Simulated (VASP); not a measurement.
# GaP (gw) (Imm2) in VASP: notebook, part 2 of 2

VASP 6.6.1. Earlier steps stand in the parts before.

### Step 3. Single point, PBEsol

Contents of INCAR:

```
ALGO = Normal ; EDIFF = 1E-6
ENCUT = 500 ; GGA = PS
GGA_COMPAT = F ; ISIF = 2
ISMEAR = 0 ; LASPH = T
LCHARG = T ; LELF = T
LREAL = F ; LVHAR = T
LWAVE = F ; NBANDS = 16
NELM = 120 ; PREC = Accurate
SIGMA = 0.01
```

Contents of KPOINTS:

```
k-points
0
Gamma
  4 4 4
```

Contents of POSCAR:

```
GaP
1.0
   -0.0205754207      2.7260560950      2.7466315157
    2.7260560950     -0.0205754207      2.7466315157
    2.7054806743      2.7054806743      0.0000000000
Ga P
1 1
Direct
   -0.0010095041     -0.0010095041      0.0010095041
    0.2510095041      0.2510095041      0.2489904959
```

Potentials or basis: VASP PAW PBE potentials, release 64 (Ga_d, P).

Started as:

```
$ cat potpaw_PBE.64/Ga_d/POTCAR potpaw_PBE.64/P/POTCAR > POTCAR
$ mpirun -np 1 vasp_std > vasp.out
```

OUTCAR:

```text
EDIFF = 1E-6
   ENCUT = 500
   GGA = PS
   ISIF = 2
   ISMEAR = 0
   LASPH = T
   LREAL = F
   NELM = 120
   PREC = Accurate

 ion  position               nearest neighbor table
   1  0.999  0.999  0.001-   2 2.36   2 2.36   2 2.37   2 2.37
   2  0.251  0.251  0.249-   1 2.36   1 2.36   1 2.37   1 2.37

  LATTYP: Found a body centered orthorhombic cell.
 ALAT       =     3.8261274623
 B/A-ratio  =     1.0152101775
 C/A-ratio  =     1.4357240017

  Lattice vectors:

 A1 = (   0.0205754207,  -2.7260560950,  -2.7466315157)
 A2 = (  -0.0205754207,   2.7260560950,  -2.7466315157)
 A3 = (   2.7260560950,  -0.0205754207,   2.7466315157)

Analysis of symmetry for initial positions (statically):
=====================================================================
 Subroutine PRICEL returns:
 Original cell was already a primitive cell.

 Routine SETGRP: Setting up the symmetry group for a
 body centered orthorhombic supercell.

 Subroutine GETGRP returns: Found  4 space group operations
 (whereof  4 operations were pure point group operations)
 out of a pool of  8 trial point group operations.

The static configuration has the point symmetry C_2v.

Analysis of symmetry for dynamics (positions and initial velocities):
=====================================================================
 Subroutine PRICEL returns:
 Original cell was already a primitive cell.

 Routine SETGRP: Setting up the symmetry group for a
 body centered orthorhombic supercell.

 Subroutine GETGRP returns: Found  4 space group operations
 (whereof  4 operations were pure point group operations)
 out of a pool of  8 trial point group operations.

The dynamic configuration has the point symmetry C_2v.

 Subroutine INISYM returns: Found  4 space group operations
 (whereof  4 operations are pure point group operations),
 and found     1 'primitive' translations

----------------------------------------------------------------------------------------

                                     Primitive cell

  volume of cell :      40.8202

  direct lattice vectors                    reciprocal lattice vectors
    -0.020575421  2.726056095  2.746631516    -0.182041165  0.182041165  0.182041165
     2.726056095 -0.020575421  2.746631516     0.182041165 -0.182041165  0.182041165
     2.705480674  2.705480674  0.000000000     0.184810043  0.184810043 -0.182041165

  length of vectors
     3.869856569  3.869856569  3.826127462     0.315304546  0.315304546  0.318509795

  position of ions in fractional coordinates (direct lattice)
     0.998990496  0.998990496  0.001009504
     0.251009504  0.251009504  0.248990496

  ion indices of the primitive-cell ions
   primitive index   ion index
                 1           1
                 2           2

----------------------------------------------------------------------------------------

 KPOINTS: k-points

Automatic generation of k-mesh.
 Grid dimensions read from file:
 generate k-points for:    4    4    4

 Generating k-lattice:

  Cartesian coordinates                     Fractional coordinates (reciprocal lattice)
    -0.045510291  0.045510291  0.045510291     0.250000000  0.000000000  0.000000000
     0.045510291 -0.045510291  0.045510291     0.000000000  0.250000000  0.000000000
     0.046202511  0.046202511 -0.045510291     0.000000000  0.000000000  0.250000000

  Length of vectors
     0.078826137  0.078826137  0.079627449

  Shift w.r.t. Gamma in fractional coordinates (k-lattice)
     0.000000000  0.000000000  0.000000000

 Subroutine IBZKPT returns following result:
 ===========================================

 Found     18 irreducible k-points:

 Following reciprocal coordinates:
            Coordinates               Weight
  0.000000  0.000000  0.000000      1.000000
  0.250000  0.000000  0.000000      4.000000
  0.500000  0.000000  0.000000      2.000000
  0.250000  0.250000  0.000000      2.000000
  0.500000  0.250000  0.000000      4.000000
 -0.250000  0.250000  0.000000      2.000000
[... 10 lines left out ...]
  0.250000  0.250000  0.500000      2.000000
 -0.250000  0.250000  0.500000      2.000000
   k-points           NKPTS =     18   k-points in BZ     NKDIM =     18   number of bands    NBANDS=     16
   number of dos      NEDOS =    301   number of ions     NIONS =      2
   total plane-waves  NPLWV =  21952
   dimension x,y,z NGX =    28 NGY =   28 NGZ =   28
   dimension x,y,z NGXF=    56 NGYF=   56 NGZF=   56
   ions per type =               1   1
   NGX,Y,Z   is equivalent  to a cutoff of  12.03, 12.03, 12.17 a.u.
   NGXF,Y,Z  is equivalent  to a cutoff of  24.06, 24.06, 24.33 a.u.
 SYSTEM =  unknown system
   PREC   = accura    normal or accurate (medium, high low for compatibility)
   ISTART =      0    job   : 0-new  1-cont  2-samecut
   ICHARG =      2    charge: 1-file 2-atom 10-const
   ISPIN  =      1    spin polarized calculation?
   LNONCOLLINEAR =      F non collinear calculations
   LSORBIT =      F    spin-orbit coupling
   LASPH  =      T    aspherical Exc in radial PAW
   ENCUT  =  500.0 eV  36.75 Ry    6.06 a.u.   7.06  7.06  6.98*2*pi/ulx,y,z
   NELM   =    120;   NELMIN=  2; NELMDL= -5     # of ELM steps
   EDIFF  = 0.1E-05   stopping-criterion for ELM
   LREAL  =      F    real-space projection
   EDIFFG = 0.1E-04   stopping-criterion for IOM
   NSW    =      0    number of steps for IOM
   IBRION =     -1    ionic relax: 0-MD 1-quasi-New 2-CG
   NFREE  =      0    steps in history (QN), initial steepest desc. (CG)
   ISIF   =      2    stress and relaxation
   ISYM   =      2    0-nonsym 1-usesym 2-fastsym
   POTIM  = 0.5000    time-step for ionic-motion
   TEBEG  =    0.0;   TEEND  =   0.0 temperature during run
   PSTRESS=    0.0 pullay stress
   NELECT =      18.0000    total number of electrons
   NUPDOWN=      -1.0000    fix difference up-down
   EMIN   =  10.00;   EMAX   =-10.00  energy-range for DOS
   EFERMI =   0.00;   METHOD = LEGACY
   ISMEAR =     0;   SIGMA  =   0.01  broadening in eV -4-tet -1-fermi 0-gaus
   EFERMI_NEDOS =   21; number of points for ismear=-14 and -15
   IALGO  =     38    algorithm
   IMIX   =      4    mixing-type and parameters
     AMIX     =   0.40;   BMIX     =  1.00
     AMIX_MAG =   1.60;   BMIX_MAG =  1.00
  volume/ion in A,a.u.               =      20.41       137.73
  Fermi-wavevector in a.u.,A,eV,Ry     =   1.246065  2.354721 21.125456  1.552677
  Thomas-Fermi vector in A             =   2.380259
   LORBIT       =      0    0 simple, 1 ext, 2 COOP (PROOUT), +10 PAW based schemes
   GGA     = PS    functional components
   LHFCALC =     F    Hartree Fock is set to
   AEXX    =    0.0000 exact exchange contribution
   IVDW    =     0    specifies the selected vdW correction
   LEPSILON=     F    determine dielectric tensor
   LRPA    =     F    only Hartree local field effects (RPA)
 non-spin polarized calculation
 Gauss-broadening in eV      SIGMA  =   0.01
  energy-cutoff  :      500.00
  volume of cell :       40.82
 maximum number of plane-waves:      1048
   NGX = 15   NGY = 15   NGZ = 13

 number of electron      18.0000013 magnetization

 Free energy of the ion-electron system (eV)
  ---------------------------------------------------
  ext. energy  EPLUGINS =         0.00000000
  ---------------------------------------------------
  free energy    TOTEN  =        -9.76906989 eV

  energy without entropy =       -9.76906989  energy(sigma->0) =       -9.76906989

 E-fermi :   4.7180     XC(G=0):  -9.9646

 val. band max:        4.6065918524   @ k =   0.0000   0.0000   0.0000
 cond. band min:       5.9955353790   @ k =   0.0000   0.0000   0.5000
 fundamental gap:      1.3889435266
 Fermi energy:         4.7180230388

 k-point     1 :       0.0000    0.0000    0.0000
  band No.  band energies     occupation
      1     -10.0457      2.00000
      2     -10.0436      2.00000
      3     -10.0430      2.00000
      4      -9.9480      2.00000
      5      -9.9470      2.00000
      6      -7.9385      2.00000
[... 8 lines left out ...]
     15      14.1960      0.00000
     16      14.3377      0.00000
[... 305 lines left out ...]
 k-point    18 :      -0.2500    0.2500    0.5000
  band No.  band energies     occupation
      1     -10.1377      2.00000
      2     -10.0070      2.00000
      3      -9.9859      2.00000
      4      -9.9637      2.00000
      5      -9.9377      2.00000
      6      -4.8595      2.00000
[... 8 lines left out ...]
     15      16.4161      0.00000
     16      18.2894      0.00000

------------------------ aborting loop because EDIFF is reached ----------------------------------------

  FORCE on cell =-STRESS in cart. coord.  units (eV):
  Direction    XX          YY          ZZ          XY          YZ          ZX
  --------------------------------------------------------------------------------------
  -------------------------------------------------------------------------------------
  Total       -0.1809717     -0.1809717     -0.3305102      0.2517743      0.0000000      0.0000000
  in kB       -7.1030705     -7.1030705    -12.9723962      9.8820423      0.0000000      0.0000000
  external PRESSURE =      -9.0595124 kB  Pullay stress =       0.0000000 kB

 VOLUME and BASIS-vectors are now :
 -----------------------------------------------------------------------------
  energy-cutoff  :      500.00
  volume of cell :       40.82
      direct lattice vectors                 reciprocal lattice vectors
    -0.020575421  2.726056095  2.746631516    -0.182041165  0.182041165  0.182041165
     2.726056095 -0.020575421  2.746631516     0.182041165 -0.182041165  0.182041165
     2.705480674  2.705480674  0.000000000     0.184810043  0.184810043 -0.182041165

 POSITION                                       TOTAL-FORCE (eV/Angst)
 -----------------------------------------------------------------------------------
      2.70548      2.70548      5.48772         0.000000      0.000000      0.006745
      1.35274      1.35274      1.37886        -0.000000     -0.000000     -0.006745
 -----------------------------------------------------------------------------------
    total drift:                               -0.000000     -0.000000      0.000043

  FREE ENERGIE OF THE ION-ELECTRON SYSTEM (eV)
  ---------------------------------------------------
  free  energy   TOTEN  =        -9.7690698857 eV

  energy  without entropy=       -9.7690698857  energy(sigma->0) =       -9.76906989
```

OSZICAR:

```text
N       E                     dE             d eps       ncg     rms          rms(c)
DAV:   1     0.812280710901E+02    0.81228E+02   -0.88416E+03   592   0.157E+03
DAV:   2    -0.358725362175E+01   -0.84815E+02   -0.79964E+02   680   0.314E+02
DAV:   3    -0.996993536472E+01   -0.63827E+01   -0.63629E+01   712   0.662E+01
DAV:   4    -0.100793819549E+02   -0.10945E+00   -0.10940E+00   720   0.922E+00
DAV:   5    -0.100814108775E+02   -0.20289E-02   -0.20288E-02   720   0.112E+00    0.411E+00
DAV:   6    -0.981295243926E+01    0.26846E+00   -0.37538E-01   912   0.115E+01    0.263E+00
DAV:   7    -0.977138068155E+01    0.41572E-01   -0.88161E-02   784   0.224E+00    0.998E-01
DAV:   8    -0.976875800477E+01    0.26227E-02   -0.13749E-02   728   0.133E+00    0.185E-01
DAV:   9    -0.976899567120E+01   -0.23767E-03   -0.11168E-03   832   0.450E-01    0.633E-02
DAV:  10    -0.976903382706E+01   -0.38156E-04   -0.70065E-05   816   0.903E-02    0.274E-02
DAV:  11    -0.976906995202E+01   -0.36125E-04   -0.36939E-05   664   0.595E-02    0.648E-03
DAV:  12    -0.976906988565E+01    0.66369E-07   -0.12589E-06   576   0.126E-02
   1 F= -.97690699E+01 E0= -.97690699E+01  d E =-.104543E-57
```

Run time: 8.1 s. Hardware: 1 thread of AMD EPYC 7R13 (Zen 3), shared host; peak memory 0.12 GiB.

What came out:

```
Free energy            : -9.7691 eV
Pressure               : -0.9 GPa
Largest force          : 0.007 eV/Å
Band gap on the k mesh : 1.39 eV, indirect (least direct gap 1.59 eV)
```

Forces in eV/Å, atoms in the order of the input:
```
Ga   0.000  0.000  0.007
P    0.000  0.000 -0.007
```

Caveat: the k points lie up to 0.50 Å⁻¹ apart; the PAW data sets were made with another functional, which shifts forces and pressure a little.
